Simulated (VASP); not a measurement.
A run of VASP 6.6.1 is set up as follows.

File INCAR:

```
SYSTEM = Hf4H3
PREC = Accurate
ENCUT = 500
EDIFF = 1E-6
ISMEAR = 0
SIGMA = 0.2
LREAL = .FALSE.
LASPH = .TRUE.
NELM = 120
ALGO = Normal
ISIF = 2
LWAVE = .FALSE.
LCHARG = .FALSE.
GGA = PE
NBANDS = 30
GGA_COMPAT = .FALSE.
```

The input KPOINTS:

```
Automatic mesh
0
G
  6 6 6
  0 0 0
```

POSCAR

```
Hf4H3
1.0
    4.6427323788      0.0000000000      0.0000000000
    0.0000000000      4.6427323788      0.0000000000
    0.0000000000      0.0000000000      4.6427323788
Hf H
4 3
Direct
    0.7389481386      0.7389481386      0.7389481386
    0.2610518614      0.2610518614      0.7389481386
    0.2610518614      0.7389481386      0.2610518614
    0.7389481386      0.2610518614      0.2610518614
    0.0000000000      0.0000000000      0.5000000000
    0.5000000000      0.0000000000      0.0000000000
    0.0000000000      0.5000000000      0.0000000000
```

Potentials or basis: VASP PAW PBE potentials, release 64 (Hf_pv, H).

Command:

```console
$ cat potpaw_PBE.64/Hf_pv/POTCAR potpaw_PBE.64/H/POTCAR > POTCAR
$ mpirun -np 1 vasp_std > vasp.out
```

What does it give for the pressure?

-0.6 GPa.

Predict the band gap on the k mesh.

zero (an odd number of electrons rules out a gap without spin polarisation).

What does it give for the largest force?

0.008 eV/Å.

Forces in eV/Å, atoms in the order of the input:
```
Hf   0.005  0.005  0.005
Hf  -0.005 -0.005  0.005
Hf  -0.005  0.005 -0.005
Hf   0.005 -0.005 -0.005
H    0.000  0.000  0.000
H    0.000  0.000  0.000
H    0.000  0.000  0.000
```

Caveat: spin-orbit coupling is left out, which moves the levels of the heavy elements; an odd number of electrons without spin polarisation forces a metal; a magnetic or distorted state may lie lower.

The PBE single point behind this (7 atoms in its input) needed 48 s of wall time on one MPI rank of Intel Xeon 8481C. The host was shared, so the time is rough.
